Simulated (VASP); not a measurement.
A run of VASP 6.6.1 is set up as follows.

Contents of INCAR:

```
SYSTEM = SrO
  PREC = Accurate
  ENCUT = 600
  EDIFF = 1E-6
  ISMEAR = 0
  SIGMA = 0.1
  LREAL = .False.
  LASPH = .True.
  NELM = 120
  ALGO = Normal
  ISIF = 2
  LWAVE = .False.
  LCHARG = .False.
  GGA = CA
  NBANDS = 15
  GGA_COMPAT = .False.
```

Contents of KPOINTS:

```
Automatic mesh
0
Gamma
  6 6 6
  0 0 0
```

File POSCAR:

```
SrO
1.0
    0.0000000000      2.5650000000      2.5650000000
    2.5650000000      0.0000000000      2.5650000000
    2.5650000000      2.5650000000      0.0000000000
Sr O
1 1
Direct
    0.0000000000      0.0000000000      0.0000000000
    0.5000000000      0.5000000000      0.5000000000
```

Potentials or basis: VASP PAW LDA potentials, release 64 (Sr_sv, O).

Run with:

```bash
$ cat potpaw_LDA.64/Sr_sv/POTCAR potpaw_LDA.64/O/POTCAR > POTCAR
$ mpirun -np 1 vasp_std > vasp.out
```

Task: Predict the pressure.

Result: -3.1 GPa.

Task: Predict the band gap on the k mesh.

Result: 3.10 eV (least direct gap 3.17 eV).

Caveat: the cell stands under tension. A k mesh can miss the band edges.

The LDA single point behind this (2 atoms in its input) took 25 s of wall time on one MPI rank of Intel Xeon 8259CL. The host was shared with other jobs, which can slow a run.
